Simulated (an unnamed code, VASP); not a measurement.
## SiSO in VASP and in the unnamed code

```xyz
3
Lattice="2.9903 0.0000 0.0000 -1.4951 2.5897 0.0000 0.0000 0.0000 28.4060" Properties=species:S:1:pos:R:3 pbc="T T T"
Si    0.0000    0.0000    9.1676
O     0.0000    1.7264   10.0250
S     1.4951    0.8632    7.8074
```

Alike in both runs: task single point; functional HSE06; k mesh 6 × 6 × 1; no spin polarisation.

```csv
,VASP,unnamed code
version,VASP 6.6.1,unnamed code
potentials or method,"VASP PAW PBE potentials, release 64 (Si, O, S)","plane waves, PAW"
plane-wave cutoff (eV),520,420
occupations,"gaussian, width 0.01 eV",fixed
valence electrons in the cell,16,16
```

|  | VASP | unnamed code | unnamed code less VASP |
| --- | --- | --- | --- |
| gap on the k mesh at the Fermi level (eV) | 2.38 | 2.39 | +0.017 |
| rms of the force components (eV/Å) | 0.088 | 0.078 | -0.0108 |

Atom by atom the forces differ by 0.037 eV/Å (rms over components). The unnamed code's warnings: stress exchange threshold loose, stress scf threshold loose.

Time and hardware:

|  | VASP | unnamed code |
| --- | --- | --- |
| wall time | not given | 28 s |
| run on | 1 core | 4 threads |
| processor | Intel Xeon Platinum 8488C (Sapphire Rapids) | Intel Xeon Platinum 8488C (Sapphire Rapids) |
| launch command | `mpirun -np 1 vasp_std > vasp.out` | `dft run input.yaml --threads 4 --pin off --max-ram 5529MiB --backend cpu --events-out ev --progress --plain --runs-dir out` |

Each run was timed once on a host shared with other jobs, which can slow it. A run may also have computed things that aren't shown. The unnamed code was a development build.
